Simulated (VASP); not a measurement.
# Li2NbAgS4 (Fddd) in VASP: single point with r2SCAN

Aim: the single point of Li2NbAgS4 with r2SCAN.

All numbers are computed with VASP 6.6.1; they aren't measurements. Logs are shortened: lines on timing, memory, paths and dates and some standing lists are left out, and cuts for length are marked.

## (1) The cell of the first run

It takes space group Fddd (No. 70, orthorhombic). Conventional cell: a = 5.304 Å, b = 11.842 Å, c = 20.314 Å, α = 90.00°, β = 90.00°, γ = 90.00°. Li (site symmetry 2) has 8 S at 2.99 to 3.34 Å and 3 Nb at 3.54 to 3.67 Å and 2 Ag at 3.54 Å and 4 Li at 3.87 to 3.95 Å within 4.0 Å. Within 3.0 Å of Ag (site symmetry 222) lie 4 S at 2.28 Å and 2 Nb at 2.65 Å. S (site symmetry 1) has 1 Nb at 2.05 Å and 1 Ag at 2.28 Å within 2.7 Å. Within 2.7 Å of Nb (site symmetry 222) lie 4 S at 2.05 Å and 2 Ag at 2.65 Å.

## (2) Single point, r2SCAN

File POSCAR:

```
Li2NbAgS4
1.0
   -5.3042263100      0.0000000000      0.0000000000
    2.6521131500      0.0000000000     10.1567904400
    2.6521131500      5.9209447500      0.0000000000
Li Ag S Nb
4 2 8 2
Direct
    0.5555700000      0.1111400000      0.7500000000
    0.1944300000      0.3888600000      0.7500000000
    0.4444300000      0.8888600000      0.2500000000
    0.8055700000      0.6111400000      0.2500000000
    0.8750000000      0.7500000000      0.7500000000
    0.1250000000      0.2500000000      0.2500000000
    0.2497200000      0.1332200000      0.0430200000
    0.8835000000      0.1332200000      0.4569800000
    0.5734800000      0.3667800000      0.4569800000
    0.7933000000      0.3667800000      0.0430200000
    0.7502800000      0.8667800000      0.9569800000
    0.1165000000      0.8667800000      0.5430200000
    0.4265200000      0.6332200000      0.5430200000
    0.2067000000      0.6332200000      0.9569800000
    0.3750000000      0.7500000000      0.7500000000
    0.6250000000      0.2500000000      0.2500000000
```

File INCAR.step1:

```
ALGO = Normal
EDIFF = 1E-4
ENCUT = 520
GGA = PE
ISMEAR = -1
LASPH = True
LCHARG = False
LREAL = Auto
LWAVE = True
NBANDS = 68
NELM = 100
PREC = Accurate
SIGMA = 0.1
```

File INCAR.step2:

```
ALGO = Normal
EDIFF = 1E-6
ENCUT = 520
ISIF = 2
ISMEAR = -1
ISTART = 1
LASPH = True
LCHARG = False
LMIXTAU = True
LREAL = Auto
LWAVE = False
METAGGA = R2SCAN
NBANDS = 68
NELM = 100
PREC = Accurate
SIGMA = 0.1
```

File KPOINTS:

```
k-points
0
Gamma
  4 4 4
```

Potentials or basis: VASP PAW PBE potentials, release 64 (Li_sv, Ag, S, Nb_sv).

Run with:

```
> cat potpaw_PBE.64/Li_sv/POTCAR potpaw_PBE.64/Ag/POTCAR potpaw_PBE.64/S/POTCAR potpaw_PBE.64/Nb_sv/POTCAR > POTCAR
> cp INCAR.step1 INCAR
> mpirun -np 1 vasp_std > vasp.out
> cp INCAR.step2 INCAR
> mpirun -np 1 vasp_std > vasp.out
```

OUTCAR:

```text
EDIFF = 1E-6
   ENCUT = 520
   ISIF = 2
   ISMEAR = -1
   ISTART = 1
   LASPH = True
   LREAL = Auto
   METAGGA = R2SCAN
   NELM = 100
   PREC = Accurate

 ion  position               nearest neighbor table
   1  0.556  0.111  0.750-
   2  0.194  0.389  0.750-
   3  0.444  0.889  0.250-
   4  0.806  0.611  0.250-
   5  0.875  0.750  0.750-  11 2.28  12 2.28  14 2.28  13 2.28  15 2.65  15 2.65
   6  0.125  0.250  0.250-   7 2.28   8 2.28  10 2.28   9 2.28  16 2.65  16 2.65
   7  0.250  0.133  0.043-  16 2.05   6 2.28
   8  0.883  0.133  0.457-  16 2.05   6 2.28
   9  0.573  0.367  0.457-  16 2.05   6 2.28
  10  0.793  0.367  0.043-  16 2.05   6 2.28
  11  0.750  0.867  0.957-  15 2.05   5 2.28
  12  0.117  0.867  0.543-  15 2.05   5 2.28
  13  0.427  0.633  0.543-  15 2.05   5 2.28
  14  0.207  0.633  0.957-  15 2.05   5 2.28
  15  0.375  0.750  0.750-  13 2.05  14 2.05  12 2.05  11 2.05   5 2.65   5 2.65
  16  0.625  0.250  0.250-   9 2.05  10 2.05   8 2.05   7 2.05   6 2.65   6 2.65

  LATTYP: Found a face centered orthorhombic cell.
 ALAT       =     5.3042263100
 B/A-ratio  =     2.2325385095
 C/A-ratio  =     3.8296972438

  Lattice vectors:

 A1 = (  -0.0000000000,   5.9209447500, -10.1567904400)
 A2 = (  -2.6521131500,   0.0000000000, -10.1567904400)
 A3 = (  -2.6521131600,   5.9209447500,   0.0000000000)

Analysis of symmetry for initial positions (statically):
=====================================================================
 Subroutine PRICEL returns:
 Original cell was already a primitive cell.

 Routine SETGRP: Setting up the symmetry group for a
 face centered orthorhombic supercell.

 Subroutine GETGRP returns: Found  8 space group operations
 (whereof  2 operations were pure point group operations)
 out of a pool of  8 trial point group operations.

The static configuration has the point symmetry S_2 .
 The point group associated with its full space group is D_2h.

Analysis of symmetry for dynamics (positions and initial velocities):
=====================================================================
 Subroutine PRICEL returns:
 Original cell was already a primitive cell.

 Routine SETGRP: Setting up the symmetry group for a
 face centered orthorhombic supercell.

 Subroutine GETGRP returns: Found  8 space group operations
 (whereof  2 operations were pure point group operations)
 out of a pool of  8 trial point group operations.

The dynamic configuration has the point symmetry S_2 .
 The point group associated with its full space group is D_2h.

 Subroutine INISYM returns: Found  8 space group operations
 (whereof  2 operations are pure point group operations),
 and found     1 'primitive' translations

----------------------------------------------------------------------------------------

                                     Primitive cell

  volume of cell :     318.9845

  direct lattice vectors                    reciprocal lattice vectors
    -5.304226310  0.000000000  0.000000000    -0.188528909  0.084445983  0.049228150
     2.652113150  0.000000000 10.156790440     0.000000000  0.000000000  0.098456299
     2.652113150  5.920944750  0.000000000     0.000000000  0.168891966  0.000000000

  length of vectors
     5.304226310 10.497337577  6.487780121     0.212362154  0.098456299  0.168891966

  position of ions in fractional coordinates (direct lattice)
     0.555570000  0.111140000  0.750000000
     0.194430000  0.388860000  0.750000000
     0.444430000  0.888860000  0.250000000
     0.805570000  0.611140000  0.250000000
     0.875000000  0.750000000  0.750000000
     0.125000000  0.250000000  0.250000000
[... 8 lines left out ...]
     0.375000000  0.750000000  0.750000000
     0.625000000  0.250000000  0.250000000

  ion indices of the primitive-cell ions
   primitive index   ion index
                 1           1
                 2           2
                 3           3
                 4           4
                 5           5
                 6           6
[... 8 lines left out ...]
                15          15
                16          16

----------------------------------------------------------------------------------------

 KPOINTS: k-points

Automatic generation of k-mesh.
 Grid dimensions read from file:
 generate k-points for:    4    4    4

 Generating k-lattice:

  Cartesian coordinates                     Fractional coordinates (reciprocal lattice)
    -0.047132227  0.021111496  0.012307037     0.250000000 -0.000000000  0.000000000
     0.000000000  0.000000000  0.024614075     0.000000000  0.250000000  0.000000000
     0.000000000  0.042222992  0.000000000     0.000000000  0.000000000  0.250000000

  Length of vectors
     0.053090538  0.024614075  0.042222992

  Shift w.r.t. Gamma in fractional coordinates (k-lattice)
     0.000000000  0.000000000  0.000000000

 Subroutine IBZKPT returns following result:
 ===========================================

 Found     18 irreducible k-points:

 Following reciprocal coordinates:
            Coordinates               Weight
  0.000000  0.000000  0.000000      1.000000
  0.250000  0.000000 -0.000000      8.000000
  0.500000  0.000000 -0.000000      4.000000
  0.000000  0.250000  0.000000      2.000000
  0.250000  0.250000 -0.000000      8.000000
  0.500000  0.250000 -0.000000      4.000000
[... 10 lines left out ...]
  0.000000  0.250000  0.500000      2.000000
  0.000000  0.500000  0.500000      1.000000
   k-points           NKPTS =     18   k-points in BZ     NKDIM =     18   number of bands    NBANDS=     68
   number of dos      NEDOS =    301   number of ions     NIONS =     16
   total plane-waves  NPLWV = 153600
   dimension x,y,z NGX =    40 NGY =   80 NGZ =   48
   dimension x,y,z NGXF=    80 NGYF=  160 NGZF=   96
   ions per type =               4   2   8   2
   NGX,Y,Z   is equivalent  to a cutoff of  12.54, 12.67, 12.30 a.u.
   NGXF,Y,Z  is equivalent  to a cutoff of  25.07, 25.34, 24.60 a.u.
 SYSTEM =  unknown system
   PREC   = accura    normal or accurate (medium, high low for compatibility)
   ISTART =      1    job   : 0-new  1-cont  2-samecut
   ICHARG =      0    charge: 1-file 2-atom 10-const
   ISPIN  =      1    spin polarized calculation?
   LNONCOLLINEAR =      F non collinear calculations
   LSORBIT =      F    spin-orbit coupling
   LASPH  =      T    aspherical Exc in radial PAW
   ENCUT  =  520.0 eV  38.22 Ry    6.18 a.u.   9.86 19.52 12.06*2*pi/ulx,y,z
   NELM   =    100;   NELMIN=  2; NELMDL=  0     # of ELM steps
   EDIFF  = 0.1E-05   stopping-criterion for ELM
   LREAL  =      T    real-space projection
   EDIFFG = 0.1E-04   stopping-criterion for IOM
   NSW    =      0    number of steps for IOM
   IBRION =     -1    ionic relax: 0-MD 1-quasi-New 2-CG
   NFREE  =      0    steps in history (QN), initial steepest desc. (CG)
   ISIF   =      2    stress and relaxation
   ISYM   =      2    0-nonsym 1-usesym 2-fastsym
   POTIM  = 0.5000    time-step for ionic-motion
   TEBEG  =    0.0;   TEEND  =   0.0 temperature during run
   PSTRESS=    0.0 pullay stress
   NELECT =     108.0000    total number of electrons
   NUPDOWN=      -1.0000    fix difference up-down
   EMIN   =  10.00;   EMAX   =-10.00  energy-range for DOS
   EFERMI =   0.00;   METHOD = LEGACY
   ISMEAR =    -1;   SIGMA  =   0.10  broadening in eV -4-tet -1-fermi 0-gaus
   EFERMI_NEDOS =   21; number of points for ismear=-14 and -15
   IALGO  =     38    algorithm
   IMIX   =      4    mixing-type and parameters
     AMIX     =   0.40;   BMIX     =  1.00
     AMIX_MAG =   1.60;   BMIX_MAG =  1.00
  volume/ion in A,a.u.               =      19.94       134.54
  Fermi-wavevector in a.u.,A,eV,Ry     =   1.141019  2.156213 17.713758  1.301925
  Thomas-Fermi vector in A             =   2.277720
   LORBIT       =      0    0 simple, 1 ext, 2 COOP (PROOUT), +10 PAW based schemes
   METAGGA = R2SCAN    functional components
   LHFCALC =     F    Hartree Fock is set to
   AEXX    =    0.0000 exact exchange contribution
   IVDW    =     0    specifies the selected vdW correction
   LEPSILON=     F    determine dielectric tensor
   LRPA    =     F    only Hartree local field effects (RPA)
 non-spin polarized calculation
  energy-cutoff  :      520.00
  volume of cell :      318.98
 maximum number of plane-waves:      8617
 NGX is ok and might be reduce to    40

 number of electron     108.0000012 magnetization

 Free energy of the ion-electron system (eV)
  ---------------------------------------------------
  ext. energy  EPLUGINS =         0.00000000
  ---------------------------------------------------
  free energy    TOTEN  =      -171.85358812 eV

  energy without entropy =     -171.85358168  energy(sigma->0) =     -171.85358490

 E-fermi :   5.1550     XC(G=0):  -9.5719

 val. band max:        3.9792539159   @ k =   0.5000   0.2500   0.2500
 cond. band min:       6.3168111030   @ k =   0.5000   0.2500   0.2500
 fundamental gap:      2.3375571872
 Fermi energy:         5.1550487071

 k-point     1 :       0.0000    0.0000    0.0000
  band No.  band energies     occupation
      1     -51.6537      2.00000
      2     -51.6537      2.00000
      3     -44.5277      2.00000
      4     -44.5275      2.00000
      5     -44.5272      2.00000
      6     -44.5270      2.00000
[... 58 lines left out ...]
     65       8.4973      0.00000
     66       9.2776      0.00000

 k-point     2 :       0.2500    0.0000   -0.0000
  band No.  band energies     occupation
      1     -51.6531      2.00000
      2     -51.6531      2.00000
      3     -44.5277      2.00000
      4     -44.5275      2.00000
      5     -44.5272      2.00000
      6     -44.5270      2.00000
[... 58 lines left out ...]
     65       8.6869      0.00000
     66       8.7867      0.00000

 k-point     3 :       0.5000    0.0000   -0.0000
  band No.  band energies     occupation
      1     -51.6526      2.00000
      2     -51.6526      2.00000
      3     -44.5276      2.00000
      4     -44.5276      2.00000
      5     -44.5272      2.00000
      6     -44.5270      2.00000
[... 1024 lines left out ...]
     65       8.6430      0.00000
     66       8.6430      0.00000

 k-point    18 :       0.0000    0.5000    0.5000
  band No.  band energies     occupation
      1     -51.6537      2.00000
      2     -51.6537      2.00000
      3     -44.5276      2.00000
      4     -44.5276      2.00000
      5     -44.5271      2.00000
      6     -44.5271      2.00000
[... 58 lines left out ...]
     65       8.4653      0.00000
     66       8.4654      0.00000
 [bands above 66 left out]

------------------------ aborting loop because EDIFF is reached ----------------------------------------

  FORCE on cell =-STRESS in cart. coord.  units (eV):
  Direction    XX          YY          ZZ          XY          YZ          ZX
  --------------------------------------------------------------------------------------
  -------------------------------------------------------------------------------------
  Total       67.6969176     52.7570993     48.0919200     -0.0000000      0.0000000     -0.0000000
  in kB      340.0242809    264.9853995    241.5533989     -0.0000002      0.0000000     -0.0000001
  external PRESSURE =     282.1876931 kB  Pullay stress =       0.0000000 kB

 VOLUME and BASIS-vectors are now :
 -----------------------------------------------------------------------------
  energy-cutoff  :      520.00
  volume of cell :      318.98
      direct lattice vectors                 reciprocal lattice vectors
    -5.304226310  0.000000000  0.000000000    -0.188528909  0.084445983  0.049228150
     2.652113150  0.000000000 10.156790440     0.000000000  0.000000000  0.098456299
     2.652113150  5.920944750  0.000000000     0.000000000  0.168891966  0.000000000

 POSITION                                       TOTAL-FORCE (eV/Angst)
 -----------------------------------------------------------------------------------
     -0.66303      4.44071      1.12883         0.000000      0.000000     -0.097509
      1.98908      4.44071      3.94957        -0.000000      0.000000      0.097509
      0.66303      1.48024      9.02796        -0.000000      0.000000      0.097509
     -1.98908      1.48024      6.20722         0.000000      0.000000     -0.097509
     -0.66303      4.44071      7.61759         0.000000      0.000000      0.000000
      0.66303      1.48024      2.53920         0.000000      0.000000      0.000000
[... 8 lines left out ...]
      1.98908      4.44071      7.61759         0.000000      0.000000      0.000000
     -1.98908      1.48024      2.53920         0.000000      0.000000      0.000000
 -----------------------------------------------------------------------------------
    total drift:                                0.000000      0.000000     -0.000000

  FREE ENERGIE OF THE ION-ELECTRON SYSTEM (eV)
  ---------------------------------------------------
  free  energy   TOTEN  =      -171.8535881214 eV

  energy  without entropy=     -171.8535816815  energy(sigma->0) =     -171.85358490
```

Wall time 40 min (1 thread of AMD EPYC (Zen 3), shared host); peak memory 0.56 GiB.

What came out:

```yaml
Free_energy: -171.8536 eV
Largest_force: 8.054 eV/Å
Band_gap_on_the_k_mesh: 2.34 eV
```

Forces in eV/Å, atoms in the order of the input:
```
Li   0.000  0.000 -0.098
Li   0.000  0.000  0.098
Li   0.000  0.000  0.098
Li   0.000  0.000 -0.098
Ag   0.000  0.000  0.000
Ag   0.000  0.000  0.000
S    2.588 -5.480 -5.305
S   -2.588  5.480 -5.305
S    2.588  5.480  5.305
S   -2.588 -5.480  5.305
S   -2.588  5.480  5.305
S    2.588 -5.480  5.305
S   -2.588 -5.480 -5.305
S    2.588  5.480 -5.305
Nb   0.000  0.000  0.000
Nb   0.000  0.000  0.000
```

Caveat: the cutoff is under 1.25 times the usual one of these potentials, so pressure, stress and relaxed cells hold a basis-set (Pulay) error; the PAW data sets were made with another functional, which shifts forces and pressure a little. A k mesh can miss the band edges.
